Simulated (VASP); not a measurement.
Input of a VASP 6.6.1 run:

File INCAR:

```
PREC = Accurate ; ENCUT = 600
EDIFF = 1E-6 ; ISMEAR = 0
SIGMA = 0.2 ; LREAL = F
LASPH = T ; NELM = 120
ALGO = Normal ; ISIF = 2
LWAVE = F ; LCHARG = F
GGA = PE ; NBANDS = 26
GGA_COMPAT = F
```

Contents of KPOINTS:

```
regular mesh
0
Gamma
  8 8 8
```

File POSCAR:

```
Cu3B
1.0
   -1.7312831674      1.7312831674      3.4696228835
    1.7312831674     -1.7312831674      3.4696228835
    1.7312831674      1.7312831674     -3.4696228835
Cu B
3 1
Direct
    0.7500000000      0.2500000000      0.5000000000
    0.2500000000      0.7500000000      0.5000000000
    0.5000000000      0.5000000000      0.0000000000
    0.0000000000      0.0000000000      0.0000000000
```

Potentials or basis: VASP PAW PBE potentials, release 64 (Cu, B).

Launch:

```sh
$ cat potpaw_PBE.64/Cu/POTCAR potpaw_PBE.64/B/POTCAR > POTCAR
$ mpirun -np 1 vasp_std > vasp.out
```

(1) What does it give for the band gap on the k mesh?

(2) Estimate the pressure.

## Answers

(1) zero (bands 18 and 19 overlap by 3.36 eV).

(2) 0.6 GPa.

Timing: the PBE single point behind this (4 atoms in its input) needed 99 s of wall time on one MPI rank of Intel Xeon (Emerald Rapids). The host was shared, so the time is rough.
